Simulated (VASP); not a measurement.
Set up this calculation in VASP 6.6.1, as the native input.

| Property | Result |
| --- | --- |
| Task | single point |
| Functional | LDA |
| Potentials or basis | VASP PAW LDA potentials, release 64 (Ge_d) |
| Cutoff | 500 eV |
| k mesh | 4 × 4 × 2 |
| Occupations | fermi-dirac, width 0.1 eV |
| Spin | no spin polarisation |
| Dipole correction | no |
| Further INCAR settings | ALGO = Normal; EDIFF = 1e-06; NBANDS = 21 |

The structure of Ge lies in POSCAR:

```
Ge
1.0
    1.4880529300     -2.5946896100      0.0000000000
    1.4880529300      2.5946896100      0.0000000000
    0.0000000000      0.0000000000      4.7275957900
Ge
2
Direct
    0.6665533705      0.3334466295      0.2500000005
    0.3334466295      0.6665533705      0.7499999995
```

This isn't the form of Ge at room conditions, which is diamond.

The input as run:

INCAR

```
SYSTEM = Ge
PREC = Accurate ; ENCUT = 500
EDIFF = 1E-6 ; ISMEAR = -1
SIGMA = 0.1 ; LREAL = .FALSE.
LASPH = .TRUE. ; NELM = 120
ALGO = Normal ; ISIF = 2
LWAVE = .FALSE. ; LCHARG = .FALSE.
NBANDS = 21 ; GGA_COMPAT = .FALSE.
```

KPOINTS

```
Automatic mesh
0
G
  4 4 2
  0 0 0
```

Potentials or basis: VASP PAW LDA potentials, release 64 (Ge_d).

The run is started by

```sh
$ cat potpaw_LDA.64/Ge_d/POTCAR > POTCAR
$ mpirun -np 1 vasp_std > vasp.out
```

Results of the run:

```yaml
Pressure: -5.1 GPa
Largest_force: 0.007 eV/Å
Band_gap_on_the_k_mesh: zero (bands 14 and 15 overlap by 7.93 eV)
```

Caveat: the k points lie up to 0.66 Å⁻¹ apart, too coarse for converged energies and pressures of a metal.

Run time: 3.8 s on 1 thread of Intel Xeon 8481C (shared host), peak memory 0.13 GiB.
